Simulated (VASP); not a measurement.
# SiCl5 (P-6m2) in VASP: relaxation of cell and atoms with PBE

Aim: the relaxation of cell and atoms of SiCl5 with PBE.

Program: VASP 6.6.1. These are calculated values, not measurements. Logs are shortened: lines on timing, memory, paths and dates and some standing lists are left out, and cuts for length are marked.

## 1. The cell of the first run

Symmetry: P-6m2, No. 187, hexagonal system. Conventional cell: a = 3.655 Å, b = 3.655 Å, c = 13.744 Å, α = 90.00°, β = 90.00°, γ = 120.00°. Si (site symmetry -6m2) has 6 Cl at 2.66 Å within 3.5 Å. Within 3.5 Å of Cl (site symmetry 3m) lie 3 Si at 2.66 Å and 1 Cl at 3.24 Å. Within 3.8 Å of Cl (site symmetry 3m) lie 10 Cl at 2.82 to 3.73 Å. Within 3.7 Å of Cl (site symmetry -6m2) lie 12 Cl at 2.82 to 3.66 Å.

The cell was generated, and may not be a known phase.

## 2. Relaxation of cell and atoms, PBE

File INCAR:

```
SYSTEM = SiCl5
PREC = Accurate
ENCUT = 500
EDIFF = 1E-7
ISMEAR = 0
SIGMA = 0.1
LREAL = .FALSE.
LASPH = .TRUE.
NELM = 120
ALGO = Normal
ISIF = 3
LWAVE = .FALSE.
LCHARG = .FALSE.
GGA = PE
IBRION = 2
NSW = 100
EDIFFG = -0.01
GGA_COMPAT = .FALSE.
NELMIN = 4
```

File KPOINTS:

```
regular mesh
0
G
  12 12 4
  0 0 0
```

File POSCAR:

```
SiCl5
1.0
    3.6553446204      0.0000000000      0.0000000000
   -1.8276723102      3.1656213009      0.0000000000
    0.0000000000      0.0000000000     13.7439940917
Si Cl
1 5
Direct
    0.6666666667      0.3333333333      0.5000000000
    0.0000000000      0.0000000000      0.6180021278
    0.6666666667      0.3333333333      0.8642914395
    0.0000000000      0.0000000000      0.0000000000
    0.6666666667      0.3333333333      0.1357085605
    0.0000000000      0.0000000000      0.3819978722
```

Potentials or basis: VASP PAW PBE potentials, release 64 (Si, Cl).

On the command line:

```bash
cat potpaw_PBE.64/Si/POTCAR potpaw_PBE.64/Cl/POTCAR > POTCAR
mpirun -np 1 vasp_std > vasp.out
```

OUTCAR:

```text
SYSTEM = SiCl5
   PREC = Accurate
   ENCUT = 500
   EDIFF = 1E-7
   ISMEAR = 0
   LREAL = .FALSE.
   LASPH = .TRUE.
   NELM = 120
   ISIF = 3
   GGA = PE
   IBRION = 2
   NSW = 100
   EDIFFG = -0.01
   NELMIN = 4

 ion  position               nearest neighbor table
   1  0.667  0.333  0.500-   2 2.66   6 2.66   2 2.66   6 2.66   2 2.66   6 2.66
   2  0.000  0.000  0.618-   1 2.66   1 2.66   1 2.66
   3  0.667  0.333  0.864-
   4  0.000  0.000  0.000-
   5  0.667  0.333  0.136-
   6  0.000  0.000  0.382-   1 2.66   1 2.66   1 2.66

  LATTYP: Found a hexagonal cell.
 ALAT       =     3.6553446204
 C/A-ratio  =     3.7599721829

  Lattice vectors:

 A1 = (   3.6553446204,   0.0000000000,   0.0000000000)
 A2 = (  -1.8276723102,   3.1656213009,   0.0000000000)
 A3 = (   0.0000000000,   0.0000000000,  13.7439940917)

Analysis of symmetry for initial positions (statically):
=====================================================================
 Subroutine PRICEL returns:
 Original cell was already a primitive cell.

 Routine SETGRP: Setting up the symmetry group for a
 hexagonal supercell.

 Subroutine GETGRP returns: Found 12 space group operations
 (whereof 12 operations were pure point group operations)
 out of a pool of 24 trial point group operations.

The static configuration has the point symmetry D_3h.

Analysis of symmetry for dynamics (positions and initial velocities):
=====================================================================
 Subroutine PRICEL returns:
 Original cell was already a primitive cell.

 Routine SETGRP: Setting up the symmetry group for a
 hexagonal supercell.

 Subroutine GETGRP returns: Found 12 space group operations
 (whereof 12 operations were pure point group operations)
 out of a pool of 24 trial point group operations.

The dynamic configuration has the point symmetry D_3h.

 Subroutine INISYM returns: Found 12 space group operations
 (whereof 12 operations are pure point group operations),
 and found     1 'primitive' translations

----------------------------------------------------------------------------------------

                                     Primitive cell

  volume of cell :     159.0378

  direct lattice vectors                    reciprocal lattice vectors
     3.655344620  0.000000000  0.000000000     0.273572017  0.157946878  0.000000000
    -1.827672310  3.165621301  0.000000000     0.000000000  0.315893755  0.000000000
     0.000000000  0.000000000 13.743994092     0.000000000  0.000000000  0.072759053

  length of vectors
     3.655344620  3.655344620 13.743994092     0.315893755  0.315893755  0.072759053

  position of ions in fractional coordinates (direct lattice)
     0.666666667  0.333333333  0.500000000
     0.000000000  0.000000000  0.618002128
     0.666666667  0.333333333  0.864291440
     0.000000000  0.000000000  0.000000000
     0.666666667  0.333333333  0.135708560
     0.000000000  0.000000000  0.381997872

  ion indices of the primitive-cell ions
   primitive index   ion index
                 1           1
                 2           2
                 3           3
                 4           4
                 5           5
                 6           6

----------------------------------------------------------------------------------------

 KPOINTS: regular mesh

Automatic generation of k-mesh.
 Grid dimensions read from file:
 generate k-points for:   12   12    4

 Generating k-lattice:

  Cartesian coordinates                     Fractional coordinates (reciprocal lattice)
     0.022797668  0.013162240  0.000000000     0.083333333  0.000000000  0.000000000
     0.000000000  0.026324480  0.000000000     0.000000000  0.083333333  0.000000000
     0.000000000  0.000000000  0.018189763     0.000000000  0.000000000  0.250000000

  Length of vectors
     0.026324480  0.026324480  0.018189763

  Shift w.r.t. Gamma in fractional coordinates (k-lattice)
     0.000000000  0.000000000  0.000000000

 Subroutine IBZKPT returns following result:
 ===========================================

 Found     57 irreducible k-points:

 Following reciprocal coordinates:
            Coordinates               Weight
  0.000000  0.000000  0.000000      1.000000
  0.083333  0.000000  0.000000      6.000000
  0.166667  0.000000  0.000000      6.000000
  0.250000  0.000000  0.000000      6.000000
  0.333333  0.000000  0.000000      6.000000
  0.416667  0.000000  0.000000      6.000000
[... 16 lines left out ...]
  0.250000  0.000000  0.250000     12.000000
  0.333333  0.000000  0.250000     12.000000
 [... further k-points ...]
   k-points           NKPTS =     57   k-points in BZ     NKDIM =     57   number of bands    NBANDS=     23
   number of dos      NEDOS =    301   number of ions     NIONS =      6
   total plane-waves  NPLWV =  78400
   dimension x,y,z NGX =    28 NGY =   28 NGZ =  100
   dimension x,y,z NGXF=    56 NGYF=   56 NGZF=  200
   ions per type =               1   5
   NGX,Y,Z   is equivalent  to a cutoff of  12.73, 12.73, 12.10 a.u.
   NGXF,Y,Z  is equivalent  to a cutoff of  25.47, 25.47, 24.19 a.u.
 SYSTEM =  SiCl5
   PREC   = accura    normal or accurate (medium, high low for compatibility)
   ISTART =      0    job   : 0-new  1-cont  2-samecut
   ICHARG =      2    charge: 1-file 2-atom 10-const
   ISPIN  =      1    spin polarized calculation?
   LNONCOLLINEAR =      F non collinear calculations
   LSORBIT =      F    spin-orbit coupling
   LASPH  =      T    aspherical Exc in radial PAW
   ENCUT  =  500.0 eV  36.75 Ry    6.06 a.u.   6.66  6.66 25.06*2*pi/ulx,y,z
   NELM   =    120;   NELMIN=  4; NELMDL= -5     # of ELM steps
   EDIFF  = 0.1E-06   stopping-criterion for ELM
   LREAL  =      F    real-space projection
   EDIFFG = -.1E-01   stopping-criterion for IOM
   NSW    =    100    number of steps for IOM
   IBRION =      2    ionic relax: 0-MD 1-quasi-New 2-CG
   NFREE  =      1    steps in history (QN), initial steepest desc. (CG)
   ISIF   =      3    stress and relaxation
   ISYM   =      2    0-nonsym 1-usesym 2-fastsym
   POTIM  = 0.5000    time-step for ionic-motion
   TEBEG  =    0.0;   TEEND  =   0.0 temperature during run
   PSTRESS=    0.0 pullay stress
   NELECT =      39.0000    total number of electrons
   NUPDOWN=      -1.0000    fix difference up-down
   EMIN   =  10.00;   EMAX   =-10.00  energy-range for DOS
   EFERMI =   0.00;   METHOD = LEGACY
   ISMEAR =     0;   SIGMA  =   0.10  broadening in eV -4-tet -1-fermi 0-gaus
   EFERMI_NEDOS =   21; number of points for ismear=-14 and -15
   IALGO  =     38    algorithm
   IMIX   =      4    mixing-type and parameters
     AMIX     =   0.40;   BMIX     =  1.00
     AMIX_MAG =   1.60;   BMIX_MAG =  1.00
  volume/ion in A,a.u.               =      26.51       178.87
  Fermi-wavevector in a.u.,A,eV,Ry     =   1.024699  1.936400 14.286225  1.050008
  Thomas-Fermi vector in A             =   2.158500
   LORBIT       =      0    0 simple, 1 ext, 2 COOP (PROOUT), +10 PAW based schemes
   GGA     = PE    functional components
   LHFCALC =     F    Hartree Fock is set to
   AEXX    =    0.0000 exact exchange contribution
   IVDW    =     0    specifies the selected vdW correction
   LEPSILON=     F    determine dielectric tensor
   LRPA    =     F    only Hartree local field effects (RPA)
 conjugate gradient relaxation of ions
 non-spin polarized calculation
 Gauss-broadening in eV      SIGMA  =   0.10
  energy-cutoff  :      500.00
  volume of cell :      159.04
 maximum number of plane-waves:      4095
 NGX is ok and might be reduce to    28
   NGX = 13   NGY = 13   NGZ = 51

--------------------------------------- Ionic step        1  -------------------------------------------

 number of electron      39.0000003 magnetization

 Free energy of the ion-electron system (eV)
  ---------------------------------------------------
  ext. energy  EPLUGINS =         0.00000000
  ---------------------------------------------------
  free energy    TOTEN  =       -12.98651449 eV

  energy without entropy =      -12.93002609  energy(sigma->0) =      -12.95827029

------------------------ aborting loop because EDIFF is reached ----------------------------------------

  FORCE on cell =-STRESS in cart. coord.  units (eV):
  Direction    XX          YY          ZZ          XY          YZ          ZX
  --------------------------------------------------------------------------------------
  -------------------------------------------------------------------------------------
  Total       -0.0960721     -0.0960721      0.0340089      0.0000000      0.0000000      0.0000000
  in kB       -0.9678493     -0.9678493      0.3426127      0.0000000      0.0000000      0.0000000
  external PRESSURE =      -0.5310286 kB  Pullay stress =       0.0000000 kB
[... 105 lines left out ...]
  energy  without entropy=      -12.9304980174  energy(sigma->0) =      -12.95866469

--------------------------------------- Ionic step        4  -------------------------------------------

 number of electron      39.0000003 magnetization

 Free energy of the ion-electron system (eV)
  ---------------------------------------------------
  ext. energy  EPLUGINS =         0.00000000
  ---------------------------------------------------
  free energy    TOTEN  =       -12.98685635 eV

  energy without entropy =      -12.93041006  energy(sigma->0) =      -12.95863321

 E-fermi :   0.8486     XC(G=0):  -8.2250

 val. band max:        0.8308436001   @ k =   0.2500   0.0000   0.5000
 cond. band min:       0.8496053127   @ k =   0.1667   0.1667   0.0000
 fundamental gap:      0.0187617126
 Fermi energy:         0.8485956062

 k-point     1 :       0.0000    0.0000    0.0000
  band No.  band energies     occupation
      1     -14.6275      2.00000
      2     -14.5377      2.00000
      3     -13.9087      2.00000
      4     -13.0386      2.00000
      5     -12.0696      2.00000
      6      -6.1064      2.00000
[... 613 lines left out ...]
     22       3.1881      0.00000
     23       4.7713      0.00000

 [... further k-points ...]

------------------------ aborting loop because EDIFF is reached ----------------------------------------

  FORCE on cell =-STRESS in cart. coord.  units (eV):
  Direction    XX          YY          ZZ          XY          YZ          ZX
  --------------------------------------------------------------------------------------
  -------------------------------------------------------------------------------------
  Total       -0.0033638     -0.0033638     -0.0263133     -0.0000000     -0.0000000      0.0000000
  in kB       -0.0340247     -0.0340247     -0.2661559     -0.0000000     -0.0000000      0.0000000
  external PRESSURE =      -0.1114018 kB  Pullay stress =       0.0000000 kB
[... 21 lines left out ...]
  FREE ENERGIE OF THE ION-ELECTRON SYSTEM (eV)
  ---------------------------------------------------
  free  energy   TOTEN  =       -12.9868563500 eV

  energy  without entropy=      -12.9304100634  energy(sigma->0) =      -12.95863321

 reached required accuracy - stopping structural energy minimisation
```

It took 14 min on 1 thread of Oxide Virtual Turin-like, shared host; peak memory 0.33 GiB.

Results:

* Free energy: -12.9869 eV
* Relaxed volume: 26.40 Å³/atom
* Relaxed cell: a = 3.645 Å, b = 3.645 Å, c = 13.764 Å, α = 90.00°, β = 90.00°, γ = 120.00°
* Space group after relaxing (to 0.1 Å): P-6m2 (No. 187)
* Energy gained by relaxing: 0.1 meV/atom
* Ionic steps: 4
* Pressure after relaxing: 0.0 GPa
* Largest force after relaxing: 0.005 eV/Å
* Band gap on the k mesh: zero (an odd number of electrons rules out a gap without spin polarisation)

Forces in eV/Å, atoms in the order of the input:
```
Si   0.000  0.000  0.000
Cl   0.000  0.000 -0.002
Cl   0.000  0.000 -0.005
Cl   0.000  0.000  0.000
Cl   0.000  0.000  0.005
Cl   0.000  0.000  0.002
```

Step by step:
```tsv
step	energy change (eV)	largest force (eV/Å)	pressure (GPa)	volume (Å³)
1	0.0000	0.0116	-0.05	159.04
2	-0.0001	0.0117	-0.03	158.84
3	-0.0003	0.0116	0.02	158.32
4	-0.0003	0.0053	-0.01	158.40
```

Final structure:
```
CELL_PARAMETERS angstrom
3.64533 0.00000 0.00000
-1.82267 3.15695 0.00000
0.00000 0.00000 13.76402
ATOMIC_POSITIONS crystal
Si 0.66667 0.33333 0.50000
Cl 0.00000 0.00000 0.61820
Cl 0.66667 0.33333 0.86407
Cl 0.00000 0.00000 0.00000
Cl 0.66667 0.33333 0.13593
Cl 0.00000 0.00000 0.38180
```

Caveat: this functional lacks dispersion, which binds layers or chains, so the pressure and a relaxed spacing across them are unreliable; an odd number of electrons without spin polarisation forces a metal; a magnetic or distorted state may lie lower.
